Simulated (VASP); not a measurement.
Write the native input for VASP 6.6.1 that does the following.

| Quantity | Value |
| --- | --- |
| Task | single point |
| Functional | PBEsol |
| Potentials or basis | VASP PAW PBE potentials, release 64 (Hf_pv, N) |
| Cutoff | 600 eV |
| k mesh | 8 × 8 × 4 |
| Occupations | fermi-dirac, width 0.1 eV |
| Spin | no spin polarisation |
| Dipole correction | no |
| Further INCAR settings | ALGO = Normal; EDIFF = 1e-06; NBANDS = 23 |

The structure of HfN lies in POSCAR:

```
HfN
1.0
    3.1339080200      0.0000000000      0.0000000000
   -1.5669540100      2.7140439600      0.0000000000
    0.0000000000      0.0000000000      5.4167677200
Hf N
2 2
Direct
    0.6666666712      0.3333333296      0.7500000000
    0.3333333288      0.6666666704      0.2500000000
    0.0000000000      0.0000000000      0.0000000000
    0.0000000000      0.0000000000      0.5000000000
```

These files were run (other wordings do the same):

INCAR

```
ALGO = Normal
EDIFF = 1E-6
ENCUT = 600
GGA = PS
GGA_COMPAT = False
ISIF = 2
ISMEAR = -1
LASPH = True
LCHARG = True
LELF = True
LREAL = False
LVHAR = True
LWAVE = False
NBANDS = 23
NELM = 120
PREC = Accurate
SIGMA = 0.1
```

KPOINTS

```
k-points
0
Gamma
  8 8 4
```

Potentials or basis: VASP PAW PBE potentials, release 64 (Hf_pv, N).

Command:

```bash
$ cat potpaw_PBE.64/Hf_pv/POTCAR potpaw_PBE.64/N/POTCAR > POTCAR
$ mpirun -np 1 vasp_std > vasp.out
```

It gave:

```yaml
Pressure: -4.3 GPa
Band_gap_on_the_k_mesh: zero (bands 15 and 16 overlap by 2.31 eV)
```

Caveat: the cell stands under tension; the PAW data sets were made with another functional, which shifts forces and pressure a little; spin-orbit coupling is left out, which moves the levels of the heavy elements.

Wall time 54 s on 1 thread of Intel(R) Xeon(R) Processor (Emerald Rapids) (shared host), peak memory 0.2 GiB.
